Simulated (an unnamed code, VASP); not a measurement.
## One calculation of MgO, two programs

```
Mg O
1.0
     0.00000    2.08032    2.08032
     2.08032    0.00000    2.08032
     2.08032    2.08032    0.00000
Mg O
1 1
Direct
  0.00000 0.00000 0.00000
  0.50000 0.50000 0.50000
```

Alike in both runs: functional LDA; k mesh 10 × 10 × 10; occupations gaussian, width 0.02 eV; no spin polarisation.

The unnamed code relaxed the structure, and its values are those at the end. VASP's run is a single point on that final structure, the one shown.

|  | VASP | unnamed code |
| --- | --- | --- |
| version | VASP 6.6.1 | unnamed code |
| potentials or method | VASP PAW LDA potentials, release 64 (Mg, O), cutoff 600 eV | scalar-relativistic, plane waves, PAW |
| valence electrons in the cell | 8 | 16 |

The unnamed code gave:

```
gap on the k mesh at the Fermi level (eV) : 5.03
least direct gap on the mesh (eV)         : 5.03
pressure (GPa)                            : 0.0
```

Question: What did VASP give for the same quantities?

Answer: gap on the k mesh at the Fermi level (eV): 5.03; least direct gap on the mesh (eV): 5.03; pressure (GPa): -2.1.

LDA's correlation is that of Perdew and Zunger in VASP and of Perdew and Wang (1992) in the unnamed code. VASP's potentials hold 8 valence electrons a cell and the unnamed code's 16, so a difference there can come from the potentials and not from the codes.

Cost of the runs:

- unnamed code: 1.5 s of wall time on 4 threads of an Intel Xeon 6975P-C (Granite Rapids), started by `dft run input.yaml --threads 4 --pin off --max-ram 11264MiB --backend cpu --events-out ev --progress --plain --runs-dir out`.

Each time is that of a single run on a host shared with other jobs, which can slow it. The unnamed code's time covers its whole relaxation, of 7 steps. The unnamed code was a development build. These times show the scale of the cost.
